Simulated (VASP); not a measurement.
Input of a VASP 6.6.1 run:

File INCAR:

```
SYSTEM = Pt
ALGO     = Normal         ! electronic algorithm
EDIFF    = 1E-7           ! SCF threshold, eV
EDIFFG   = -0.005         ! ionic threshold
ENCUT    = 500            ! plane-wave cutoff, eV
GGA      = PS             ! functional
GGA_COMPAT= .False.      
IBRION   = 2              ! ionic algorithm
ISIF     = 3              ! what is computed and relaxed
ISMEAR   = -1             ! smearing method
LASPH    = .True.         ! aspherical terms in the spheres
LCHARG   = .False.        ! write CHGCAR
LREAL    = .False.        ! projectors in reciprocal space
LWAVE    = .False.        ! write WAVECAR
NELM     = 120            ! most SCF steps
NELMIN   = 4            
NSW      = 60             ! ionic steps
PREC     = Accurate       ! precision mode
PSTRESS  = 1200.0       
SIGMA    = 0.05           ! smearing width, eV
```

The input KPOINTS:

```
k-points
0
Gamma
  17 17 9
  0 0 0
```

The input POSCAR:

```
Pt
1.0
    2.5766679844      0.0000000000      0.0000000000
   -1.2883339922      2.2314599316      0.0000000000
    0.0000000000      0.0000000000      4.1742021348
Pt
2
Direct
    0.3333333333      0.6666666667      0.2500000000
    0.6666666667      0.3333333333      0.7500000000
```

Potentials or basis: VASP PAW PBE potentials, release 64 (Pt).

Command:

```bash
$ cat potpaw_PBE.64/Pt/POTCAR > POTCAR
$ mpirun -np 1 vasp_std > vasp.out
```

What does it give for the relaxed volume?

12.01 Å³/atom.

Estimate the band gap on the k mesh.

zero (bands 10 and 11 overlap by 1.85 eV).

Estimate the relaxed cell.

a = 2.541 Å, b = 2.541 Å, c = 4.294 Å, α = 90.00°, β = 90.00°, γ = 120.00°.

Final structure:
```
Pt
1.0
     2.54132    0.00000    0.00000
    -1.27066    2.20085    0.00000
     0.00000    0.00000    4.29363
Pt
2
Direct
  0.33333 0.66667 0.25000
  0.66667 0.33333 0.75000
```

Caveat: the cell is relaxed towards a set pressure, so the run minimises the enthalpy, not the energy; the PAW data sets were made with another functional, which shifts forces and pressure a little; spin-orbit coupling is left out, which moves the levels of the heavy elements.

Cost: the PBEsol cell relaxation behind this (2 atoms in its input) needed 4.2 min of wall time on one MPI rank of Intel Xeon 8481C. The host was shared with other jobs.
